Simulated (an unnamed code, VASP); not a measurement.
# As: VASP beside the unnamed code

```
As
1.0
     1.89073    1.09161    3.36687
    -1.89073    1.09161    3.36687
     0.00000   -2.18323    3.36687
As
2
Direct
  0.23020 0.23020 0.23020
  0.76980 0.76980 0.76980
```

Alike in both runs: functional PBEsol; k mesh 15 × 15 × 15; occupations gaussian, width 0.1 eV; no spin polarisation.

The unnamed code relaxed the structure, and its values are those at the end. VASP's run is a single point on that final structure, the one shown.

|  | VASP | unnamed code |
| --- | --- | --- |
| version | VASP 6.6.1 | unnamed code |
| potentials or method | VASP PAW PBE potentials, release 64 (As) | scalar-relativistic, plane waves, PAW |
| plane-wave cutoff (eV) | 520 | 420 |
| valence electrons in the cell | 10 | 30 |

```csv
,VASP,unnamed code,unnamed code less VASP
gap on the k mesh at the Fermi level (eV),none,none,-
pressure (GPa),0.4,0.0,-0.39
rms of the force components (eV/Å),0.033,0.000,-0.0324
```

VASP's potentials were made for PBE, not for PBEsol. A gap of «none» marks a metal or a gap that the smearing closes. VASP's potentials hold 10 valence electrons a cell and the unnamed code's 30, so a difference there can come from the potentials and not from the codes.

How long it took:

|  | VASP | unnamed code |
| --- | --- | --- |
| wall time | not given | 55 s |
| run on | 1 core | 1 thread |
| processor | AMD EPYC 9R45 (Zen 5) | Intel Xeon Platinum 8259CL (Skylake/Cascade Lake) |
| launch command | `mpirun -np 1 vasp_std > vasp.out` | `dft run input.yaml --threads 1 --pin off --max-ram 2560MiB --backend cpu --events-out ev --progress --plain --runs-dir out` |

Each run was timed once on a host shared with other jobs, which can slow it. The unnamed code's time covers its whole relaxation, of 4 steps. The unnamed code was a development build.
